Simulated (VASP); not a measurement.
The system is MoS2.

```
Mo S
1.0
     1.58000    0.91221    6.15000
    -1.58000    0.91221    6.15000
     0.00000   -1.82443    6.15000
Mo S
1 2
Cartesian
  0.0000 0.0000 0.0000
  0.0000 0.0000 4.6125
  0.0000 0.0000 7.6937
```

Base run:

| Quantity | Value |
| --- | --- |
| Program | VASP 6.6.1 |
| Functional | PBE |
| Potentials or basis | VASP PAW PBE potentials, release 64 (Mo_sv, S) |
| Cutoff | 500 eV |
| k mesh | 8 × 8 × 8 |
| Occupations | gaussian, width 0.15 eV |
| Spin | no spin polarisation |

Its results: band gap on the k mesh 1.04 eV (least direct gap 2.03 eV); pressure 5.2 GPa; largest force 0.507 eV/Å.

Problem. The run is repeated on the same cell with these changes: k mesh from 8 × 8 × 8 to 3 × 3 × 3. What comes out?

Solution. Band gap on the k mesh 1.11 eV (least direct gap 1.68 eV); pressure 5.1 GPa; largest force 0.285 eV/Å.

Caveats: some runs use coarse meshes; the cell stands under pressure (at least some runs).

A k mesh can miss the band edges.

Run times: of two timed runs behind this (PBE single point; inputs of 3 atoms), the shorter needed 25 s of wall time and the longer 4.2 min, on one MPI rank of AMD EPYC 7R43 (Zen 3). Launch command: `mpirun -np 1 vasp_std > vasp.out`. The hosts were shared with other jobs, which can slow a run.
